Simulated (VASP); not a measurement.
Set up this calculation in VASP 6.6.1, as the native input.

```yaml
Task: single point
Functional: LDA
Potentials_or_basis: VASP PAW LDA potentials, release 64 (C)
Cutoff: 600 eV
k_mesh: 7 × 7 × 7
Occupations: fermi-dirac, width 0.1 eV
Spin: no spin polarisation
Dipole_correction: no
Further_INCAR_settings: ALGO = Normal; EDIFF = 1e-06; NBANDS = 26
```

The structure of C lies in POSCAR:

```
C
1.0
    3.7923553075      0.0000000000      0.0000000000
    0.0000000000      3.7923553075      0.0000000000
    0.0000000000      0.0000000000      3.7923553075
C
8
Direct
    0.0000000000      1.0000000000      1.0000000000
    0.5000000000      0.5000000000      0.5000000000
    0.2500000000      0.0000000000      0.5000000000
    0.7500000000      0.0000000000      0.5000000000
    0.5000000000      0.2500000000      1.0000000000
    0.5000000000      0.7500000000      0.0000000000
    1.0000000000      0.5000000000      0.2500000000
    1.0000000000      0.5000000000      0.7500000000
```

These files were run (other wordings do the same):

INCAR

```
SYSTEM = C
PREC     = Accurate       ! precision mode
ENCUT    = 600            ! plane-wave cutoff, eV
EDIFF    = 1E-6           ! SCF threshold, eV
ISMEAR   = -1             ! smearing method
SIGMA    = 0.1            ! smearing width, eV
LREAL    = .False.        ! projectors in reciprocal space
LASPH    = .True.         ! aspherical terms in the spheres
NELM     = 120            ! most SCF steps
ALGO     = Normal         ! electronic algorithm
ISIF     = 2              ! what is computed and relaxed
LWAVE    = .False.        ! write WAVECAR
LCHARG   = .True.         ! write CHGCAR
LELF     = .True.         ! ELF
LVHAR    = .True.       
NBANDS   = 26             ! bands
GGA_COMPAT= .False.
```

KPOINTS

```
regular mesh
0
Gamma
  7 7 7
  0 0 0
```

Potentials or basis: VASP PAW LDA potentials, release 64 (C).

The run is started by

```bash
$ cat potpaw_LDA.64/C/POTCAR > POTCAR
$ mpirun -np 1 vasp_std > vasp.out
```

It gave:

- Pressure: 0.4 GPa
- Band gap on the k mesh: zero (bands 16 and 17 overlap by 2.38 eV)

It used 24 s of CPU time on 1 thread of Intel Xeon 8481C, with other jobs on the host.
